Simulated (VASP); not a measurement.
# RaSe (Fm-3m) in VASP: notebook

RaSe is run at these levels: PBEsol; tasks: single point.

Program: VASP 6.6.1. These are calculated values, not measurements. Logs are shortened: lines on timing, memory, paths and dates and some standing lists are left out, and cuts for length are marked.

### 1 The cell of the first run

The structure is cubic, space group Fm-3m (No. 225). Conventional cell: a = 6.830 Å, b = 6.830 Å, c = 6.830 Å, α = 90.00°, β = 90.00°, γ = 90.00°. Within 4.5 Å of Ra (site symmetry m-3m) lie 6 Se at 3.41 Å. Within 4.5 Å of Se (site symmetry m-3m) lie 6 Ra at 3.41 Å.

### 2 Single point, PBEsol (39.82 Å³/atom)

Input file INCAR:

```
ALGO = Normal ; EDIFF = 1E-6
ENCUT = 500 ; GGA = PS
GGA_COMPAT = False ; ISIF = 2
ISMEAR = 0 ; LASPH = True
LCHARG = True ; LELF = True
LREAL = False ; LVHAR = True
LWAVE = False ; NBANDS = 15
NELM = 120 ; PREC = Accurate
SIGMA = 0.05
```

Input file KPOINTS:

```
k-points
0
Gamma
  4 4 4
```

Input file POSCAR:

```
RaSe
1.0
    0.0000000000      3.4148982692      3.4148982692
    3.4148982692      0.0000000000      3.4148982692
    3.4148982692      3.4148982692      0.0000000000
Ra Se
1 1
Direct
    0.5000000000      0.5000000000      0.5000000000
    0.0000000000      0.0000000000      0.0000000000
```

Potentials or basis: VASP PAW PBE potentials, release 64 (Ra_sv, Se).

Launch:

```sh
$ cat potpaw_PBE.64/Ra_sv/POTCAR potpaw_PBE.64/Se/POTCAR > POTCAR
$ mpirun -np 1 vasp_std > vasp.out
```

OUTCAR:

```text
EDIFF = 1E-6
   ENCUT = 500
   GGA = PS
   ISIF = 2
   ISMEAR = 0
   LASPH = True
   LREAL = False
   NELM = 120
   PREC = Accurate

 ion  position               nearest neighbor table
   1  0.500  0.500  0.500-
   2  0.000  0.000  0.000-

  LATTYP: Found a face centered cubic cell.
 ALAT       =     6.8297965384

  Lattice vectors:

 A1 = (   0.0000000000,   3.4148982692,   3.4148982692)
 A2 = (   3.4148982692,   0.0000000000,   3.4148982692)
 A3 = (   3.4148982692,   3.4148982692,   0.0000000000)

Analysis of symmetry for initial positions (statically):
=====================================================================
 Subroutine PRICEL returns:
 Original cell was already a primitive cell.

 Routine SETGRP: Setting up the symmetry group for a
 face centered cubic supercell.

 Subroutine GETGRP returns: Found 48 space group operations
 (whereof 48 operations were pure point group operations)
 out of a pool of 48 trial point group operations.

The static configuration has the point symmetry O_h .

Analysis of symmetry for dynamics (positions and initial velocities):
=====================================================================
 Subroutine PRICEL returns:
 Original cell was already a primitive cell.

 Routine SETGRP: Setting up the symmetry group for a
 face centered cubic supercell.

 Subroutine GETGRP returns: Found 48 space group operations
 (whereof 48 operations were pure point group operations)
 out of a pool of 48 trial point group operations.

The dynamic configuration has the point symmetry O_h .

 Subroutine INISYM returns: Found 48 space group operations
 (whereof 48 operations are pure point group operations),
 and found     1 'primitive' translations

----------------------------------------------------------------------------------------

                                     Primitive cell

  volume of cell :      79.6459

  direct lattice vectors                    reciprocal lattice vectors
     0.000000000  3.414898269  3.414898269    -0.146417246  0.146417246  0.146417246
     3.414898269  0.000000000  3.414898269     0.146417246 -0.146417246  0.146417246
     3.414898269  3.414898269  0.000000000     0.146417246  0.146417246 -0.146417246

  length of vectors
     4.829395446  4.829395446  4.829395446     0.253602109  0.253602109  0.253602109

  position of ions in fractional coordinates (direct lattice)
     0.500000000  0.500000000  0.500000000
     0.000000000  0.000000000  0.000000000

  ion indices of the primitive-cell ions
   primitive index   ion index
                 1           1
                 2           2

----------------------------------------------------------------------------------------

 KPOINTS: k-points

Automatic generation of k-mesh.
 Grid dimensions read from file:
 generate k-points for:    4    4    4

 Generating k-lattice:

  Cartesian coordinates                     Fractional coordinates (reciprocal lattice)
    -0.036604312  0.036604312  0.036604312     0.250000000  0.000000000  0.000000000
     0.036604312 -0.036604312  0.036604312     0.000000000  0.250000000  0.000000000
     0.036604312  0.036604312 -0.036604312     0.000000000  0.000000000  0.250000000

  Length of vectors
     0.063400527  0.063400527  0.063400527

  Shift w.r.t. Gamma in fractional coordinates (k-lattice)
     0.000000000  0.000000000  0.000000000

 Subroutine IBZKPT returns following result:
 ===========================================

 Found      8 irreducible k-points:

 Following reciprocal coordinates:
            Coordinates               Weight
  0.000000  0.000000  0.000000      1.000000
  0.250000  0.000000  0.000000      8.000000
  0.500000  0.000000  0.000000      4.000000
  0.250000  0.250000  0.000000      6.000000
  0.500000  0.250000  0.000000     24.000000
 -0.250000  0.250000  0.000000     12.000000
  0.500000  0.500000  0.000000      3.000000
 -0.250000  0.500000  0.250000      6.000000
   k-points           NKPTS =      8   k-points in BZ     NKDIM =      8   number of bands    NBANDS=     15
   number of dos      NEDOS =    301   number of ions     NIONS =      2
   total plane-waves  NPLWV =  46656
   dimension x,y,z NGX =    36 NGY =   36 NGZ =   36
   dimension x,y,z NGXF=    72 NGYF=   72 NGZF=   72
   ions per type =               1   1
   NGX,Y,Z   is equivalent  to a cutoff of  12.39, 12.39, 12.39 a.u.
   NGXF,Y,Z  is equivalent  to a cutoff of  24.79, 24.79, 24.79 a.u.
 SYSTEM =  unknown system
   PREC   = accura    normal or accurate (medium, high low for compatibility)
   ISTART =      0    job   : 0-new  1-cont  2-samecut
   ICHARG =      2    charge: 1-file 2-atom 10-const
   ISPIN  =      1    spin polarized calculation?
   LNONCOLLINEAR =      F non collinear calculations
   LSORBIT =      F    spin-orbit coupling
   LASPH  =      T    aspherical Exc in radial PAW
   ENCUT  =  500.0 eV  36.75 Ry    6.06 a.u.   8.81  8.81  8.81*2*pi/ulx,y,z
   NELM   =    120;   NELMIN=  2; NELMDL= -5     # of ELM steps
   EDIFF  = 0.1E-05   stopping-criterion for ELM
   LREAL  =      F    real-space projection
   EDIFFG = 0.1E-04   stopping-criterion for IOM
   NSW    =      0    number of steps for IOM
   IBRION =     -1    ionic relax: 0-MD 1-quasi-New 2-CG
   NFREE  =      0    steps in history (QN), initial steepest desc. (CG)
   ISIF   =      2    stress and relaxation
   ISYM   =      2    0-nonsym 1-usesym 2-fastsym
   POTIM  = 0.5000    time-step for ionic-motion
   TEBEG  =    0.0;   TEEND  =   0.0 temperature during run
   PSTRESS=    0.0 pullay stress
   NELECT =      16.0000    total number of electrons
   NUPDOWN=      -1.0000    fix difference up-down
   EMIN   =  10.00;   EMAX   =-10.00  energy-range for DOS
   EFERMI =   0.00;   METHOD = LEGACY
   ISMEAR =     0;   SIGMA  =   0.05  broadening in eV -4-tet -1-fermi 0-gaus
   EFERMI_NEDOS =   21; number of points for ismear=-14 and -15
   IALGO  =     38    algorithm
   IMIX   =      4    mixing-type and parameters
     AMIX     =   0.40;   BMIX     =  1.00
     AMIX_MAG =   1.60;   BMIX_MAG =  1.00
  volume/ion in A,a.u.               =      39.82       268.74
  Fermi-wavevector in a.u.,A,eV,Ry     =   0.958798  1.811865 12.507745  0.919293
  Thomas-Fermi vector in A             =   2.087937
   LORBIT       =      0    0 simple, 1 ext, 2 COOP (PROOUT), +10 PAW based schemes
   GGA     = PS    functional components
   LHFCALC =     F    Hartree Fock is set to
   AEXX    =    0.0000 exact exchange contribution
   IVDW    =     0    specifies the selected vdW correction
   LEPSILON=     F    determine dielectric tensor
   LRPA    =     F    only Hartree local field effects (RPA)
 non-spin polarized calculation
 Gauss-broadening in eV      SIGMA  =   0.05
  energy-cutoff  :      500.00
  volume of cell :       79.65
 maximum number of plane-waves:      2085
   NGX = 17   NGY = 17   NGZ = 17

 number of electron      16.0000002 magnetization

 Free energy of the ion-electron system (eV)
  ---------------------------------------------------
  ext. energy  EPLUGINS =         0.00000000
  ---------------------------------------------------
  free energy    TOTEN  =        -9.23707754 eV

  energy without entropy =       -9.23707754  energy(sigma->0) =       -9.23707754

 E-fermi :   1.9573     XC(G=0):  -8.6040

 val. band max:        1.6871320161   @ k =   0.0000   0.0000   0.0000
 cond. band min:       3.7990938930   @ k =   0.5000   0.5000   0.0000
 fundamental gap:      2.1119618770
 Fermi energy:         1.9573484700

 k-point     1 :       0.0000    0.0000    0.0000
  band No.  band energies     occupation
      1     -26.6075      2.00000
      2      -8.9918      2.00000
      3      -8.2382      2.00000
      4      -8.2382      2.00000
      5      -8.2382      2.00000
      6       1.6871      2.00000
      7       1.6871      2.00000
      8       1.6871      2.00000
      9       3.9520      0.00000
     10       5.5269      0.00000
     11       5.5269      0.00000
     12       5.5269      0.00000
     13       6.5560      0.00000
     14       6.5560      0.00000
     15       8.3040      0.00000

 k-point     2 :       0.2500    0.0000    0.0000
  band No.  band energies     occupation
      1     -26.5994      2.00000
      2      -9.5225      2.00000
      3      -8.2535      2.00000
      4      -8.2535      2.00000
      5      -7.6657      2.00000
      6       0.4560      2.00000
      7       1.1726      2.00000
      8       1.1726      2.00000
      9       5.3948      0.00000
     10       6.1731      0.00000
     11       6.3140      0.00000
     12       6.3140      0.00000
     13       7.9759      0.00000
     14       7.9759      0.00000
     15      10.0801      0.00000

 k-point     3 :       0.5000    0.0000    0.0000
  band No.  band energies     occupation
      1     -26.5913      2.00000
      2      -9.8338      2.00000
      3      -8.2685      2.00000
      4      -8.2685      2.00000
      5      -7.3094      2.00000
      6      -0.2747      2.00000
      7       0.7804      2.00000
      8       0.7804      2.00000
      9       6.5488      0.00000
     10       7.1171      0.00000
     11       7.9879      0.00000
     12       7.9879      0.00000
     13       8.9799      0.00000
     14       8.9799      0.00000
     15      10.7586      0.00000
[... 55 lines left out ...]
 k-point     7 :       0.5000    0.5000    0.0000
  band No.  band energies     occupation
      1     -26.5863      2.00000
      2      -8.8787      2.00000
      3      -8.6899      2.00000
      4      -8.4179      2.00000
      5      -8.4179      2.00000
      6       1.3166      2.00000
      7       1.6090      2.00000
      8       1.6090      2.00000
      9       3.7991      0.00000
     10       6.5476      0.00000
     11       7.7685      0.00000
     12       8.5464      0.00000
     13       8.9072      0.00000
     14       9.3469      0.00000
     15       9.3469      0.00000

 k-point     8 :      -0.2500    0.5000    0.2500
  band No.  band energies     occupation
      1     -26.5862      2.00000
      2      -9.3267      2.00000
      3      -8.5566      2.00000
      4      -8.5566      2.00000
      5      -7.7890      2.00000
      6       0.6119      2.00000
      7       1.3324      2.00000
      8       1.3324      2.00000
      9       5.7354      0.00000
     10       5.7354      0.00000
     11       7.5868      0.00000
     12       7.7324      0.00000
     13       9.3812      0.00000
     14      10.3569      0.00000
     15      10.3570      0.00000

------------------------ aborting loop because EDIFF is reached ----------------------------------------

  FORCE on cell =-STRESS in cart. coord.  units (eV):
  Direction    XX          YY          ZZ          XY          YZ          ZX
  --------------------------------------------------------------------------------------
  -------------------------------------------------------------------------------------
  Total       -0.6024676     -0.6024676     -0.6024676     -0.0000000     -0.0000000      0.0000000
  in kB      -12.1193960    -12.1193960    -12.1193960     -0.0000000     -0.0000000      0.0000000
  external PRESSURE =     -12.1193960 kB  Pullay stress =       0.0000000 kB

 VOLUME and BASIS-vectors are now :
 -----------------------------------------------------------------------------
  energy-cutoff  :      500.00
  volume of cell :       79.65
      direct lattice vectors                 reciprocal lattice vectors
     0.000000000  3.414898269  3.414898269    -0.146417246  0.146417246  0.146417246
     3.414898269  0.000000000  3.414898269     0.146417246 -0.146417246  0.146417246
     3.414898269  3.414898269  0.000000000     0.146417246  0.146417246 -0.146417246

 POSITION                                       TOTAL-FORCE (eV/Angst)
 -----------------------------------------------------------------------------------
      3.41490      3.41490      3.41490         0.000000     -0.000000      0.000000
      0.00000      0.00000      0.00000        -0.000000      0.000000     -0.000000
 -----------------------------------------------------------------------------------
    total drift:                                0.000000      0.000000      0.000000

  FREE ENERGIE OF THE ION-ELECTRON SYSTEM (eV)
  ---------------------------------------------------
  free  energy   TOTEN  =        -9.2370775437 eV

  energy  without entropy=       -9.2370775437  energy(sigma->0) =       -9.23707754
```

It took 15 s on 1 thread of Intel Xeon Platinum 8259CL at 2.50GHz (Skylake/Cascade Lake), shared host; peak memory 0.21 GiB.

Results:

```
Free energy            : -9.2371 eV
Pressure               : -1.2 GPa
Band gap on the k mesh : 2.11 eV (least direct gap 2.19 eV)
```

Caveat: the PAW data sets were made with another functional, which shifts forces and pressure a little; spin-orbit coupling is left out, which moves the levels of the heavy elements.

### 3 Single point, PBEsol (38.41 Å³/atom)

This run uses another cell than the first one, of 38.41 Å³/atom.

Input file INCAR:

```
PREC     = Accurate       # precision mode
ENCUT    = 500            # plane-wave cutoff, eV
EDIFF    = 1E-6           # SCF threshold, eV
ISMEAR   = 0              # smearing method
SIGMA    = 0.05           # smearing width, eV
LREAL    = F              # projectors in reciprocal space
LASPH    = T              # aspherical terms in the spheres
NELM     = 120            # most SCF steps
ALGO     = Normal         # electronic algorithm
ISIF     = 2              # what is computed and relaxed
LWAVE    = F              # write WAVECAR
LCHARG   = T              # write CHGCAR
GGA      = PS             # functional
LELF     = T              # ELF
LVHAR    = T            
NBANDS   = 15             # bands
GGA_COMPAT= F
```

Input file KPOINTS:

```
Automatic mesh
0
Gamma
  4 4 4
```

Input file POSCAR:

```
RaSe
1.0
    0.0000000000      3.3738798065      3.3738798065
    3.3738798065      0.0000000000      3.3738798065
    3.3738798065      3.3738798065      0.0000000000
Ra Se
1 1
Direct
    0.5000000000      0.5000000000      0.5000000000
    0.0000000000      0.0000000000      0.0000000000
```

Potentials or basis: VASP PAW PBE potentials, release 64 (Ra_sv, Se).

Launch:

```sh
$ cat potpaw_PBE.64/Ra_sv/POTCAR potpaw_PBE.64/Se/POTCAR > POTCAR
$ mpirun -np 1 vasp_std > vasp.out
```

It took 14 s on 1 thread of Intel Xeon Platinum 8259CL at 2.50GHz (Skylake/Cascade Lake), shared host; peak memory 0.21 GiB.

Results (log left out):

- Free energy: -9.2475 eV
- Pressure: 0.0 GPa
- Band gap on the k mesh: 2.06 eV (least direct gap 2.11 eV)

Levels at points of the mesh, in eV from the valence-band top:
```
           k point  band 5  band 6  band 7  band 8  band 9  band 10  band 11  band 12
(0.00, 0.00, 0.00)   -9.82    0.00    0.00    0.00    2.40     3.85     3.85     3.85
(0.50, 0.00, 0.00)   -8.85   -2.04   -0.97   -0.97    4.95     5.55     6.43     6.43
(0.50, 0.50, 0.00)  -10.02   -0.31   -0.05   -0.05    2.06     5.05     6.19     7.07
```

Caveat: the PAW data sets were made with another functional, which shifts forces and pressure a little; spin-orbit coupling is left out, which moves the levels of the heavy elements.

### 4 Single point, PBEsol (41.92 Å³/atom)

This run uses another cell than the first one, of 41.92 Å³/atom.

Input file INCAR:

```
PREC     = Accurate       # precision mode
ENCUT    = 500            # plane-wave cutoff, eV
EDIFF    = 1E-6           # SCF threshold, eV
ISMEAR   = 0              # smearing method
SIGMA    = 0.05           # smearing width, eV
LREAL    = False          # projectors in reciprocal space
LASPH    = True           # aspherical terms in the spheres
NELM     = 120            # most SCF steps
ALGO     = Normal         # electronic algorithm
ISIF     = 2              # what is computed and relaxed
LWAVE    = False          # write WAVECAR
LCHARG   = False          # write CHGCAR
GGA      = PS             # functional
NBANDS   = 15             # bands
GGA_COMPAT= False
```

Input file KPOINTS:

```
regular mesh
0
Gamma
  4 4 4
```

Input file POSCAR:

```
RaSe
1.0
    0.0000000000      3.4737873982      3.4737873982
    3.4737873982      0.0000000000      3.4737873982
    3.4737873982      3.4737873982      0.0000000000
Ra Se
1 1
Direct
    0.5000000000      0.5000000000      0.5000000000
    0.0000000000      0.0000000000      0.0000000000
```

Launch:

```sh
$ cat potpaw_PBE.64/Ra_sv/POTCAR potpaw_PBE.64/Se/POTCAR > POTCAR
$ mpirun -np 1 vasp_std > vasp.out
```

Run time: 13 s. Hardware: 1 thread of Intel Xeon Platinum 8259CL at 2.50GHz (Skylake/Cascade Lake), shared host; peak memory 0.21 GiB.

The run converged. Its results:

| Item | Value |
| --- | --- |
| Free energy | -9.1859 eV |
| Pressure | -2.7 GPa |
| Band gap on the k mesh | 2.08 eV |

Levels at points of the mesh, in eV from the valence-band top:
```csv
k point,band 6,band 7,band 8,band 9,band 10,band 11
"(0.00, 0.00, 0.00)",0.00,0.00,0.00,2.08,3.82,3.82
"(0.50, 0.00, 0.00)",-1.85,-0.83,-0.83,4.74,5.26,6.11
"(0.50, 0.50, 0.00)",-0.43,-0.11,-0.11,2.18,4.60,5.93
```

Caveat: the PAW data sets were made with another functional, which shifts forces and pressure a little; spin-orbit coupling is left out, which moves the levels of the heavy elements.

### 5 Summary

```tsv
cell	gap on the mesh (eV)	pressure (GPa)
a = 4.829 Å, angles 60.0°, 2 atoms	2.11	-1.2
a = 4.771 Å, angles 60.0°, 2 atoms	2.06	0.0
a = 4.913 Å, angles 60.0°, 2 atoms	2.08	-2.7
```

Alike in all rows: task single point; level PBEsol; potentials or basis VASP PAW PBE potentials, release 64 (Ra_sv, Se); no spin polarisation; k mesh 4 × 4 × 4; cutoff (eV) 500; smearing gaussian 0.05 eV.

Caveats: the PAW data sets were made with another functional, which shifts forces and pressure a little; spin-orbit coupling is left out, which moves the levels of the heavy elements.

Total energies depend on the potentials used, so only differences within one code and one set of settings carry meaning.
